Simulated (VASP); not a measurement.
# Cr (Im-3m) in VASP: a series of runs

Runs on Cr. Level: PBE. Tasks: single point.

Program: VASP 6.6.1. These are calculated values, not measurements. Logs are shortened: lines on timing, memory, paths and dates and some standing lists are left out, and cuts for length are marked.

## Step 1: The cell of the first run

The structure is cubic, space group Im-3m (No. 229). Conventional cell: a = 2.884 Å, b = 2.884 Å, c = 2.884 Å, α = 90.00°, β = 90.00°, γ = 90.00°. Within 3.3 Å of Cr (site symmetry m-3m) lie 14 Cr at 2.50 to 2.88 Å.

## Step 2: Single point, PBE, collinear spin, ferromagnetic start

Input file INCAR:

```
SYSTEM = Cr
PREC     = Accurate       ! precision mode
ENCUT    = 500            ! plane-wave cutoff, eV
EDIFF    = 1E-6           ! SCF threshold, eV
ISMEAR   = -1             ! smearing method
SIGMA    = 0.05           ! smearing width, eV
LREAL    = .FALSE.        ! projectors in reciprocal space
LASPH    = .TRUE.         ! aspherical terms in the spheres
NELM     = 200            ! most SCF steps
ALGO     = Normal         ! electronic algorithm
ISIF     = 2              ! what is computed and relaxed
LWAVE    = .FALSE.        ! write WAVECAR
LCHARG   = .FALSE.        ! write CHGCAR
ISPIN    = 2              ! spin polarisation
MAGMOM   = 2.31           ! initial moments
LORBIT   = 11             ! projections on sites
NUPDOWN  = 2.4            ! fixed moment
LMAXMIX  = 4              ! l up to which the mixer works
GGA      = PE             ! functional
NBANDS   = 16             ! bands
GGA_COMPAT= .FALSE.
```

Input file KPOINTS:

```
Automatic mesh
0
G
  13 13 13
  0 0 0
```

Input file POSCAR:

```
Cr
1.0
   -1.4419500000      1.4419500000      1.4419500000
    1.4419500000     -1.4419500000      1.4419500000
    1.4419500000      1.4419500000     -1.4419500000
Cr
1
Direct
    0.0000000000      0.0000000000      0.0000000000
```

Potentials or basis: VASP PAW PBE potentials, release 64 (Cr_pv).

On the command line:

```console
$ cat potpaw_PBE.64/Cr_pv/POTCAR > POTCAR
$ mpirun -np 1 vasp_std > vasp.out
```

OUTCAR:

```text
SYSTEM = Cr
   PREC = Accurate
   ENCUT = 500
   EDIFF = 1E-6
   ISMEAR = -1
   LREAL = .FALSE.
   LASPH = .TRUE.
   NELM = 200
   ISIF = 2
   ISPIN = 2
   LORBIT = 11
   NUPDOWN = 2.4
   GGA = PE

 ion  position               nearest neighbor table
   1  0.000  0.000  0.000-

  LATTYP: Found a body centered cubic cell.
 ALAT       =     2.8839000000

  Lattice vectors:

 A1 = (  -1.4419500000,   1.4419500000,   1.4419500000)
 A2 = (   1.4419500000,  -1.4419500000,   1.4419500000)
 A3 = (   1.4419500000,   1.4419500000,  -1.4419500000)

Analysis of symmetry for initial positions (statically):
=====================================================================
 Subroutine PRICEL returns:
 Original cell was already a primitive cell.

 Routine SETGRP: Setting up the symmetry group for a
 body centered cubic supercell.

 Subroutine GETGRP returns: Found 48 space group operations
 (whereof 48 operations were pure point group operations)
 out of a pool of 48 trial point group operations.

The static configuration has the point symmetry O_h .

Analysis of symmetry for dynamics (positions and initial velocities):
=====================================================================
 Subroutine PRICEL returns:
 Original cell was already a primitive cell.

 Routine SETGRP: Setting up the symmetry group for a
 body centered cubic supercell.

 Subroutine GETGRP returns: Found 48 space group operations
 (whereof 48 operations were pure point group operations)
 out of a pool of 48 trial point group operations.

The dynamic configuration has the point symmetry O_h .

Analysis of structural, dynamic, and magnetic symmetry:
=====================================================================
 Subroutine PRICEL returns:
 Original cell was already a primitive cell.

 Routine SETGRP: Setting up the symmetry group for a
 body centered cubic supercell.

 Subroutine GETGRP returns: Found 48 space group operations
 (whereof 48 operations were pure point group operations)
 out of a pool of 48 trial point group operations.

The overall configuration has the point symmetry O_h .

 Subroutine INISYM returns: Found 48 space group operations
 (whereof 48 operations are pure point group operations),
 and found     1 'primitive' translations

----------------------------------------------------------------------------------------

                                     Primitive cell

  volume of cell :      11.9925

  direct lattice vectors                    reciprocal lattice vectors
    -1.441950000  1.441950000  1.441950000     0.000000000  0.346752661  0.346752661
     1.441950000 -1.441950000  1.441950000     0.346752661  0.000000000  0.346752661
     1.441950000  1.441950000 -1.441950000     0.346752661  0.346752661  0.000000000

  length of vectors
     2.497530662  2.497530662  2.497530662     0.490382316  0.490382316  0.490382316

  position of ions in fractional coordinates (direct lattice)
     0.000000000  0.000000000  0.000000000

  ion indices of the primitive-cell ions
   primitive index   ion index
                 1           1

----------------------------------------------------------------------------------------

 KPOINTS: Automatic mesh

Automatic generation of k-mesh.
 Grid dimensions read from file:
 generate k-points for:   13   13   13

 Generating k-lattice:

  Cartesian coordinates                     Fractional coordinates (reciprocal lattice)
     0.000000000  0.026673282  0.026673282     0.076923077  0.000000000  0.000000000
     0.026673282  0.000000000  0.026673282     0.000000000  0.076923077  0.000000000
     0.026673282  0.026673282  0.000000000     0.000000000  0.000000000  0.076923077

  Length of vectors
     0.037721717  0.037721717  0.037721717

  Shift w.r.t. Gamma in fractional coordinates (k-lattice)
     0.000000000  0.000000000  0.000000000

 Subroutine IBZKPT returns following result:
 ===========================================

 Found     84 irreducible k-points:

 Following reciprocal coordinates:
            Coordinates               Weight
  0.000000  0.000000  0.000000      1.000000
  0.076923  0.000000  0.000000     12.000000
  0.153846  0.000000  0.000000     12.000000
  0.230769  0.000000  0.000000     12.000000
  0.307692  0.000000  0.000000     12.000000
  0.384615  0.000000  0.000000     12.000000
[... 16 lines left out ...]
  0.153846  0.076923  0.076923     24.000000
  0.230769  0.076923  0.076923     24.000000
 [... further k-points ...]
   k-points           NKPTS =     84   k-points in BZ     NKDIM =     84   number of bands    NBANDS=     16
   number of dos      NEDOS =    301   number of ions     NIONS =      1
   total plane-waves  NPLWV =   5832
   dimension x,y,z NGX =    18 NGY =   18 NGZ =   18
   dimension x,y,z NGXF=    36 NGYF=   36 NGZF=   36
   ions per type =               1
   NGX,Y,Z   is equivalent  to a cutoff of  11.98, 11.98, 11.98 a.u.
   NGXF,Y,Z  is equivalent  to a cutoff of  23.96, 23.96, 23.96 a.u.
 SYSTEM =  Cr
   PREC   = accura    normal or accurate (medium, high low for compatibility)
   ISTART =      0    job   : 0-new  1-cont  2-samecut
   ICHARG =      2    charge: 1-file 2-atom 10-const
   ISPIN  =      2    spin polarized calculation?
   LNONCOLLINEAR =      F non collinear calculations
   LSORBIT =      F    spin-orbit coupling
   LASPH  =      T    aspherical Exc in radial PAW
   ENCUT  =  500.0 eV  36.75 Ry    6.06 a.u.   4.55  4.55  4.55*2*pi/ulx,y,z
   NELM   =    200;   NELMIN=  2; NELMDL= -5     # of ELM steps
   EDIFF  = 0.1E-05   stopping-criterion for ELM
   LREAL  =      F    real-space projection
   EDIFFG = 0.1E-04   stopping-criterion for IOM
   NSW    =      0    number of steps for IOM
   IBRION =     -1    ionic relax: 0-MD 1-quasi-New 2-CG
   NFREE  =      0    steps in history (QN), initial steepest desc. (CG)
   ISIF   =      2    stress and relaxation
   ISYM   =      2    0-nonsym 1-usesym 2-fastsym
   POTIM  = 0.5000    time-step for ionic-motion
   TEBEG  =    0.0;   TEEND  =   0.0 temperature during run
   PSTRESS=    0.0 pullay stress
   NELECT =      12.0000    total number of electrons
   NUPDOWN=       2.4000    fix difference up-down
   EMIN   =  10.00;   EMAX   =-10.00  energy-range for DOS
   EFERMI =   0.00;   METHOD = LEGACY
   ISMEAR =    -1;   SIGMA  =   0.05  broadening in eV -4-tet -1-fermi 0-gaus
   EFERMI_NEDOS =   21; number of points for ismear=-14 and -15
   IALGO  =     38    algorithm
   IMIX   =      4    mixing-type and parameters
     AMIX     =   0.40;   BMIX     =  1.00
     AMIX_MAG =   1.60;   BMIX_MAG =  1.00
  volume/ion in A,a.u.               =      11.99        80.93
  Fermi-wavevector in a.u.,A,eV,Ry     =   1.637439  3.094310 36.480015  2.681205
  Thomas-Fermi vector in A             =   2.728578
   LORBIT       =     11    0 simple, 1 ext, 2 COOP (PROOUT), +10 PAW based schemes
   GGA     = PE    functional components
   LHFCALC =     F    Hartree Fock is set to
   AEXX    =    0.0000 exact exchange contribution
   IVDW    =     0    specifies the selected vdW correction
   LEPSILON=     F    determine dielectric tensor
   LRPA    =     F    only Hartree local field effects (RPA)
 spin polarized calculation
  energy-cutoff  :      500.00
  volume of cell :       11.99
 maximum number of plane-waves:       321
   NGX =  9   NGY =  9   NGZ =  9

 number of electron      11.9999983 magnetization       2.3999629

 Free energy of the ion-electron system (eV)
  ---------------------------------------------------
  ext. energy  EPLUGINS =         0.00000000
  ---------------------------------------------------
  free energy    TOTEN  =        -8.23404451 eV

  energy without entropy =       -8.21484772  energy(sigma->0) =       -8.22444612

 E-fermi :   9.9895     XC(G=0): -13.3442

 val. band max:       11.4505103591   @ k =   0.3077   0.0000   0.0000
 cond. band min:      10.0269839222   @ k =  -0.4615  -0.4615   0.0769
 fundamental gap:     -1.4235264369
 Fermi energy:        11.4518617469

 spin component 1

 k-point     1 :       0.0000    0.0000    0.0000
  band No.  band energies     occupation
      1     -32.5328      1.00000
      2     -32.5328      1.00000
      3     -32.5328      1.00000
      4       2.2685      1.00000
      5       9.1867      1.00000
      6       9.1867      1.00000
[... 8 lines left out ...]
     15      39.3032      0.00000
     16      43.3483      0.00000

 k-point     2 :       0.0769    0.0000    0.0000
  band No.  band energies     occupation
      1     -32.5825      1.00000
      2     -32.5482      1.00000
      3     -32.5330      1.00000
      4       2.5203      1.00000
      5       9.0909      1.00000
      6       9.1695      1.00000
[... 8 lines left out ...]
     15      39.7347      0.00000
     16      40.9778      0.00000
[... 387 lines left out ...]
      5       8.3590      1.00000
      6       8.4782      1.00000
[... 8 lines left out ...]
     15      40.5214      0.00000
     16      41.5146      0.00000

 k-point    24 :       0.2308    0.0769    0.0769
  band No.  band energies     occupation
      1     -33.1245      1.00000
      2     -32.7107      1.00000
      3     -32.5768      1.00000
      4       5.6837      1.00000
      5       8.0262      1.00000
      6       8.4566      1.00000
[... 8 lines left out ...]
     15      40.7685      0.00000
     16      41.6146      0.00000

 [... further k-points ...]

 spin component 2

 k-point     1 :       0.0000    0.0000    0.0000
  band No.  band energies     occupation
      1     -30.3540      1.00000
      2     -30.3540      1.00000
      3     -30.3540      1.00000
      4       3.3244      1.00000
      5      11.2936      0.00000
      6      11.2936      0.00000
[... 8 lines left out ...]
     15      40.0587      0.00000
     16      45.0243      0.00000

 k-point     2 :       0.0769    0.0000    0.0000
  band No.  band energies     occupation
      1     -30.4061      1.00000
      2     -30.3698      1.00000
      3     -30.3544      1.00000
      4       3.5776      1.00000
      5      11.1870      0.00000
      6      11.2645      0.00000
[... 8 lines left out ...]
     15      40.5846      0.00000
     16      42.5625      0.00000
[... 387 lines left out ...]
      5      10.3418      0.00087
      6      10.3954      0.00030
[... 8 lines left out ...]
     15      41.4929      0.00000
     16      42.9414      0.00000

 k-point    24 :       0.2308    0.0769    0.0769
  band No.  band energies     occupation
      1     -30.9712      1.00000
      2     -30.5378      1.00000
      3     -30.4008      1.00000
      4       6.8981      1.00000
      5       9.9822      0.53639
      6      10.1904      0.01769
[... 8 lines left out ...]
     15      42.1373      0.00000
     16      42.6080      0.00000

 [... further k-points ...]

------------------------ aborting loop because EDIFF is reached ----------------------------------------

  FORCE on cell =-STRESS in cart. coord.  units (eV):
  Direction    XX          YY          ZZ          XY          YZ          ZX
  --------------------------------------------------------------------------------------
  -------------------------------------------------------------------------------------
  Total        2.1976637      2.1976637      2.1976637      0.0000000     -0.0000000     -0.0000000
  in kB      293.6034950    293.6034950    293.6034950      0.0000000     -0.0000000     -0.0000000
  external PRESSURE =     293.6034950 kB  Pullay stress =       0.0000000 kB

 VOLUME and BASIS-vectors are now :
 -----------------------------------------------------------------------------
  energy-cutoff  :      500.00
  volume of cell :       11.99
      direct lattice vectors                 reciprocal lattice vectors
    -1.441950000  1.441950000  1.441950000     0.000000000  0.346752661  0.346752661
     1.441950000 -1.441950000  1.441950000     0.346752661  0.000000000  0.346752661
     1.441950000  1.441950000 -1.441950000     0.346752661  0.346752661  0.000000000

 POSITION                                       TOTAL-FORCE (eV/Angst)
 -----------------------------------------------------------------------------------
      0.00000      0.00000      0.00000         0.000000      0.000000     -0.000000
 -----------------------------------------------------------------------------------
    total drift:                                0.000000      0.000000      0.000000

  FREE ENERGIE OF THE ION-ELECTRON SYSTEM (eV)
  ---------------------------------------------------
  free  energy   TOTEN  =        -8.2340445088 eV

  energy  without entropy=       -8.2148477249  energy(sigma->0) =       -8.22444612

 total charge

# of ion       s       p       d       tot
------------------------------------------
    1        0.425   6.344   4.251  11.019

 magnetization (x)

# of ion       s       p       d       tot
------------------------------------------
    1        0.007   0.102   2.123   2.232
```

It took 21 s on 1 thread of Intel Xeon (Emerald Rapids), shared host; peak memory 0.14 GiB.

Results:

- Free energy: -8.2340 eV
- Pressure: 29.4 GPa
- Net moment: 2.40 μB per cell
- Site moments: Cr +2.23 μB
- Valence electrons inside the program's atomic spheres: Cr 11.02

Caveat: the cell stands under pressure; the total moment is fixed, so each spin has its own Fermi level and the state may be an excited one.

## Step 3: Single point, PBE, collinear spin, ferromagnetic start

Input file INCAR:

```
PREC     = Accurate       # precision mode
ENCUT    = 500            # plane-wave cutoff, eV
EDIFF    = 1E-6           # SCF threshold, eV
ISMEAR   = -1             # smearing method
SIGMA    = 0.05           # smearing width, eV
LREAL    = F              # projectors in reciprocal space
LASPH    = T              # aspherical terms in the spheres
NELM     = 200            # most SCF steps
ALGO     = Normal         # electronic algorithm
ISIF     = 2              # what is computed and relaxed
LWAVE    = F              # write WAVECAR
LCHARG   = F              # write CHGCAR
ISPIN    = 2              # spin polarisation
MAGMOM   = 1.16           # initial moments
LORBIT   = 11             # projections on sites
NUPDOWN  = 1.2            # fixed moment
LMAXMIX  = 4              # l up to which the mixer works
GGA      = PE             # functional
NBANDS   = 16             # bands
GGA_COMPAT= F
```

Input file KPOINTS:

```
regular mesh
0
Gamma
  13 13 13
```

POSCAR is that of step 2.

Potentials or basis: VASP PAW PBE potentials, release 64 (Cr_pv).

On the command line:

```console
$ cat potpaw_PBE.64/Cr_pv/POTCAR > POTCAR
$ mpirun -np 1 vasp_std > vasp.out
```

It took 26 s on 1 thread of Intel Xeon 8481C, shared host; peak memory 0.14 GiB.

The run converged. Its results:

| Property | Result |
| --- | --- |
| Free energy | -9.0186 eV |
| Pressure | 2.5 GPa |
| Net moment | 1.20 μB per cell |
| Site moments | Cr +1.12 μB |
| Valence electrons inside the program's atomic spheres | Cr 10.99 |

Caveat: the total moment is fixed, so each spin has its own Fermi level and the state may be an excited one.

[end of part 1 of 2]
